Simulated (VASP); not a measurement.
Here is a VASP 6.6.1 calculation.

File INCAR:

```
SYSTEM = Si11N16
PREC = Accurate
ENCUT = 520
EDIFF = 1E-6
ISMEAR = -1
SIGMA = 0.01
LREAL = .False.
LASPH = .True.
NELM = 120
ALGO = Normal
ISIF = 2
LWAVE = .False.
LCHARG = .True.
GGA = PE
LELF = .True.
LVHAR = .True.
NELECT = 128.0
NBANDS = 81
GGA_COMPAT = .False.
```

KPOINTS

```
Automatic mesh
0
Gamma
  1 1 1
  0.25 0.25 0.25
```

The input POSCAR:

```
Si11N16
1.0
    7.6639217100      0.0000000000      0.0000000000
   -3.8319608600      6.6371509000      0.0000000000
    0.0000000000      0.0000000000      5.8525451500
Si N
11 16
Direct
    0.1997895062      0.8211396851      0.3859525971
    0.4184894385      0.2346702709      0.1202543478
    0.8356760510      0.5944146908      0.1241094227
    0.1918143409      0.4149194499      0.3751033001
    0.5859636748      0.7647290346      0.3669746999
    0.7778692984      0.1717265461      0.1248767812
    0.2089878092      0.8241366036      0.8662983147
    0.5436215619      0.4150139181      0.6099754737
    0.1915089899      0.4153690404      0.8770772149
    0.5887226281      0.7615879277      0.8743624985
    0.7804200200      0.1755492707      0.6269053730
    0.3283859398      0.6733618185      0.3631261179
    0.6732160758      0.3236453461      0.1294057509
    0.9557065738      0.6569058118      0.3684260343
    0.2901416404      0.9766732891      0.1266172205
    0.6689448340      0.6994917051      0.1218627079
    0.3767640661      0.3435748312      0.3695732275
    0.0435033777      0.3164386394      0.1269049586
    0.7174330804      0.0265871611      0.3745625098
    0.3331142063      0.6745374736      0.8800219166
    0.6768778071      0.3110675094      0.6401907040
    0.9684202993      0.6548157584      0.8903194878
    0.2784421622      0.9560272315      0.6248387507
    0.6374759593      0.6785230693      0.6191410587
    0.3716462938      0.3411960997      0.8765403544
    0.0487171464      0.3181993346      0.6248380672
    0.7205128632      0.0243972154      0.8755426688
```

Potentials or basis: VASP PAW PBE potentials, release 64 (Si, N).

Run with:

```console
$ cat potpaw_PBE.64/Si/POTCAR potpaw_PBE.64/N/POTCAR > POTCAR
$ mpirun -np 1 vasp_std > vasp.out
```

Problem. Estimate the largest force.

Solution. 2.018 eV/Å.

Forces on the atoms (eV/Å):
```
Si   0.130  0.024 -0.070
Si   0.135  0.164 -0.018
Si   0.147  0.004  0.152
Si  -0.214  0.065 -0.050
Si   0.202 -0.134  0.058
Si   0.099  0.081 -0.011
Si  -0.039 -0.053  0.015
Si  -1.320 -0.958  1.188
Si  -0.157  0.103 -0.126
Si   0.083 -0.008  0.059
Si   0.006  0.041 -0.114
N    0.045  0.085  0.054
N    0.125  0.114 -0.110
N    0.439  0.309  0.032
N    0.151  0.049 -0.111
N    0.030 -0.044  0.039
N   -0.278 -0.158 -0.155
N    0.020 -0.107 -0.082
N    0.042  0.017  0.009
N   -0.032  0.035  0.101
N   -0.007  0.205 -0.328
N    0.024  0.045 -0.181
N    0.221  0.150 -0.001
N   -0.053 -0.197  0.021
N    0.279  0.091 -0.381
N   -0.068 -0.031  0.020
N   -0.011  0.112 -0.010
```

Caveat: the cell carries a net charge on a neutralising background, which shifts energy and pressure.

Cost: the PBE single point behind this (27 atoms in its input) took 7.1 min (wall time) on one MPI rank of AMD EPYC 7R43 (Zen 3). The host was shared with other jobs, which can slow a run.
